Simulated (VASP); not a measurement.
Hf27BCl3O54, 85 atoms in the cell. The cell holds a slab with vacuum, 85 atoms: a = 10.776 Å, b = 10.776 Å, c = 22.832 Å, α = 90.00°, β = 90.00°, γ = 60.00°. 

| Property | Result |
| --- | --- |
| Program | VASP 6.6.1 |
| Task | single point |
| Functional | PBE |
| Potentials or basis | VASP PAW PBE potentials, release 64 (Hf_pv, O, B, Cl) |
| Cutoff | 520 eV |
| k mesh | 1 × 1 × 1 |
| Occupations | gaussian, width 0.03 eV |
| Spin | no spin polarisation |
| Dipole correction | no |
| Further INCAR settings | LREAL = Auto; ALGO = Normal; EDIFF = 1e-06; NBANDS = 357; NELMDL = -8 |

Potentials or basis: VASP PAW PBE potentials, release 64 (Hf_pv, O, B, Cl).

Run with:

```bash
$ cat potpaw_PBE.64/Hf_pv/POTCAR potpaw_PBE.64/O/POTCAR potpaw_PBE.64/B/POTCAR potpaw_PBE.64/Cl/POTCAR > POTCAR
$ mpirun -np 1 vasp_gam > vasp.out
```

Hardware: 1 thread of Intel Xeon 8259CL, with other jobs on the host.

Question: Estimate the wall time of this run.

Answer: Wall time 74 min on 1 thread of Intel Xeon 8259CL (shared host), peak memory 2 GiB. Counts: scf iterations 33, k points 1.
